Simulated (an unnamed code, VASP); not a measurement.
# BiB2 in VASP and in the unnamed code

File INCAR:

```
ALGO = Normal
EDIFF = 1E-7
EDIFFG = -0.04
ENCUT = 600
GGA = PE
IBRION = 2
ISIF = 3
ISMEAR = 0
LASPH = T
LCHARG = F
LREAL = F
LWAVE = F
NELM = 100
NSW = 90
PREC = Accurate
SIGMA = 0.1
```

Contents of KPOINTS:

```
k-points
0
Gamma
  4 4 8
```

Contents of POSCAR:

```
BiB2
1.0
    6.3062977000      0.0000000000      0.0000000000
    0.0000000000      6.3062977000      0.0000000000
    0.0000000000      0.0000000000      2.3124215800
B Bi
4 2
Direct
    0.1767953900      0.3232046100      0.0000000000
    0.3232046100      0.8232046100      0.0000000000
    0.8232046100      0.6767953900      0.0000000000
    0.6767953900      0.1767953900      0.0000000000
    0.0000000000      0.0000000000      0.0000000000
    0.5000000000      0.5000000000      0.0000000000
```

Input for the unnamed code:

```yaml
crystal:
  lattice:
    - [6.3062977, 0.0, 0.0]
    - [0.0, 6.3062977, 0.0]
    - [0.0, 0.0, 2.31242158]
  atoms:
    - { symbol: B, position: [0.17679539, 0.32320461, 0.0] }
    - { symbol: B, position: [0.32320461, 0.82320461, 0.0] }
    - { symbol: B, position: [0.82320461, 0.67679539, 0.0] }
    - { symbol: B, position: [0.67679539, 0.17679539, 0.0] }
    - { symbol: Bi, position: [0.0, 0.0, 0.0] }
    - { symbol: Bi, position: [0.5, 0.5, 0.0] }
basis:
  ecutwfc: 420
kpoints:
  mp_grid: { grid: [4, 4, 8] }
hamiltonian:
  xc: pbe
scf:
  occupations: { method: gaussian, width: 0.1 }
  lower_state_search: "off"
output:
  forces: true
  stress: true
  eigenvalues: true
relax:
  adjacent_minimum: "off"
  f_tol: 0.04
  max_steps: 70
  cell: { stress_tol: 0.4 }
```

Alike in both runs: task relaxation of cell and atoms; functional PBE; k mesh 4 × 4 × 8; occupations gaussian, width 0.1 eV; no spin polarisation.

```csv
,VASP,unnamed code
version,VASP 6.6.1,unnamed code
potentials or method,"VASP PAW PBE potentials, release 64 (B, Bi_d), cutoff 600 eV","scalar-relativistic, plane waves, PAW"
valence electrons in the cell,42,42
```

```csv
,VASP,unnamed code,unnamed code less VASP
"gap on the k mesh at the Fermi level, each at its own relaxed structure (eV)",none,none,-
relaxed volume (Å³/atom),17.79,17.86,+0.075
relaxed length of the cell vector where the two differ most in proportion (Å),3.037,3.046,+0.0095
```

A gap of «none» marks a metal or a gap that the smearing closes.

Neither program's run includes spin-orbit coupling. Noted on VASP's run: the volume moved by over 15 %.

Wall times: PBE cell relaxation in the unnamed code, 87 s on one thread of Arm Neoverse V2. The times give a sense of scale, and aren't a controlled comparison. The hosts were shared with other jobs. The unnamed code was a development build.
